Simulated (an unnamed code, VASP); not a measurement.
# CoNiO2 in VASP and in the unnamed code

```
Ni Co O
1.0
     2.97359    0.00000    0.00000
     0.00000    2.97359    0.00000
     0.00000    0.00000    4.16522
Ni Co O
1 1 2
Cartesian
  0.0000 0.0000 0.0000
  1.4868 1.4868 2.0826
  0.0000 0.0000 2.0826
  1.4868 1.4868 0.0000
```

Alike in both runs: task single point; functional PBEsol; k mesh 9 × 9 × 6; occupations fermi-dirac, width 0.05 eV; collinear spin.

```csv
,VASP,unnamed code
version,VASP 6.6.1,unnamed code
potentials or method,"VASP PAW PBE potentials, release 64 (Ni, Co, O)",unnamed-code PAW
plane-wave cutoff (eV),520,420
valence electrons in the cell,31,47
```

VASP gave:

| Item | Value |
| --- | --- |
| gap on the k mesh at the Fermi level (eV) | none |
| pressure (GPa) | -8.3 |
| traceless stress, the component that is largest in VASP (GPa) | 1.12 |
| net moment per atom (μB) | 0.90 |
| size of the moment on the site where the two differ most (μB) | 2.37 |

Problem. Estimate the unnamed code's values.

Solution. gap on the k mesh at the Fermi level (eV): none; pressure (GPa): -7.7; traceless stress, the component that is largest in VASP (GPa): 1.30; net moment per atom (μB): 0.93; size of the moment on the site where the two differ most (μB): 2.32.

VASP's potentials were made for PBE, not for PBEsol. Site moments also hang on the region over which each program counts them. A gap of «none» marks a metal or a gap that the smearing closes. VASP's potentials hold 31 valence electrons a cell and the unnamed code's 47, so a difference there can come from the potentials and not from the codes.

How long it took:

|  | VASP | unnamed code |
| --- | --- | --- |
| wall time | not given | 12 s |
| run on | 1 core | 1 thread |
| processor | Intel Xeon Platinum 8488C (Sapphire Rapids) | Intel Xeon at 2.3 GHz |
| launch command | `mpirun -np 1 vasp_std > vasp.out` | `dft run input.yaml --threads 1 --pin off --max-ram 3584MiB --backend cpu --events-out ev --progress --plain --runs-dir out` |

Each run was timed once on a host shared with other jobs, which can slow it. A time includes anything else that the run computed. The unnamed code was a development build. These times show the scale of the cost.
